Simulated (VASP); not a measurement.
A run of VASP 6.6.1 is set up as follows.

The input INCAR:

```
SYSTEM = NbTe8Mo3
ALGO = Normal ; EDIFF = 1E-6
ENCUT = 520 ; GGA = PE
ISIF = 2 ; ISMEAR = 0
ISPIN = 2 ; LASPH = .True.
LCHARG = .False. ; LMAXMIX = 4
LORBIT = 11 ; LREAL = .False.
LWAVE = .False. ; MAGMOM = 1 0 0 0 0 0 0 0 0 1 1 1
NBANDS = 68 ; NELM = 150
PREC = Accurate ; SIGMA = 0.1
```

Contents of KPOINTS:

```
k-points
0
Gamma
  6 6 1
  0 0 0
```

File POSCAR:

```
NbTe8Mo3
1.0
    3.5900392681      0.0000000000      0.0000000000
   -1.7950196340      3.1090652067      0.0000000000
    0.0000000000      0.0000000000     29.9914325344
Nb Te Mo
1 8 3
Direct
    0.6666666667      0.3333333333      0.5000000000
    0.3333333333      0.6666666667      0.9401128760
    0.3333333333      0.6666666667      0.4372804395
    0.6666666667      0.3333333333      0.6890221422
    0.6666666667      0.3333333333      0.1912071227
    0.3333333333      0.6666666667      0.0598871240
    0.3333333333      0.6666666667      0.5627195605
    0.6666666667      0.3333333333      0.8087928773
    0.6666666667      0.3333333333      0.3109778578
    0.3333333333      0.6666666667      0.7488935892
    0.3333333333      0.6666666667      0.2511064108
    0.6666666667      0.3333333333      0.0000000000
```

Potentials or basis: VASP PAW PBE potentials, release 64 (Nb_sv, Te, Mo_sv).

Launch:

```console
$ cat potpaw_PBE.64/Nb_sv/POTCAR potpaw_PBE.64/Te/POTCAR potpaw_PBE.64/Mo_sv/POTCAR > POTCAR
$ mpirun -np 1 vasp_std > vasp.out
```

Predict the net moment.

0.44 μB per cell.

Estimate the site moments.

Nb +0.28; Te +0.00, +0.01 (each value once); Mo +0.00 μB.

Forces on the atoms (eV/Å):
```
Nb   0.000  0.000  0.000
Te   0.000  0.000 -0.014
Te   0.000  0.000 -0.008
Te   0.000  0.000 -0.016
Te   0.000  0.000 -0.012
Te   0.000  0.000  0.014
Te   0.000  0.000  0.008
Te   0.000  0.000  0.012
Te   0.000  0.000  0.016
Mo   0.000  0.000  0.001
Mo   0.000  0.000 -0.001
Mo   0.000  0.000  0.000
```

Time and hardware: the PBE single point behind this (12 atoms in its input) took 13 min of wall time on one MPI rank of Intel Xeon Platinum 8488C (Sapphire Rapids). The host was shared with other jobs, which can slow a run.
